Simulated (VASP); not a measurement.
Crystal: Mg2C.

```
Mg C
1.0
     3.17504    0.00000    0.00000
     0.00000    3.45047    0.00000
     0.00000    0.00000    4.29341
Mg C
2 1
Cartesian
  1.5875 0.0000 0.0000
  0.0000 1.7252 2.1467
  1.5875 0.0000 2.1467
```

| Quantity | Value |
| --- | --- |
| Program | VASP 6.6.1 |
| Task | relaxation of cell and atoms |
| Functional | PBE |
| Potentials or basis | VASP PAW PBE potentials, release 64 (Mg, C) |
| Cutoff | 600 eV |
| k mesh | 14 × 14 × 12 |
| Occupations | gaussian, width 0.1 eV |
| Spin | no spin polarisation |

At the start: pressure -0.2 GPa; volume 15.68 Å³/atom.

Problem. Where does the relaxation end?

Solution. Over 6 steps the energy falls by 2.4 meV/atom and the volume is 15.59 Å³/atom (-0.5 %); space group Pmmm (No. 47, to 0.1 Å) before and after.

Step by step:
| step | energy change (eV) | largest force (eV/Å) | pressure (GPa) | volume (Å³) |
| --- | --- | --- | --- | --- |
| 1 | 0.0000 | 0.0000 | -0.24 | 47.04 |
| 2 | -0.0040 | 0.0000 | -0.03 | 46.87 |
| 3 | -0.0069 | 0.0000 | 0.30 | 46.61 |
| 4 | -0.0069 | 0.0000 | 0.37 | 46.55 |
| 5 | -0.0072 | 0.0000 | -0.14 | 46.86 |
| 6 | -0.0072 | 0.0000 | -0.01 | 46.78 |

Final structure:
```
Mg C
1.0
     3.10536    0.00000    0.00000
     0.00000    3.50525    0.00000
     0.00000    0.00000    4.29739
Mg C
2 1
Direct
  0.50000 0.00000 0.00000
  0.00000 0.50000 0.50000
  0.50000 0.00000 0.50000
```

Run time: the PBE cell relaxation behind this (3 atoms in its input) took 4.8 min (wall time) on one MPI rank of AMD EPYC 9R45 (Zen 5). Command: `mpirun -np 1 vasp_std > vasp.out`. The host was shared with other jobs.
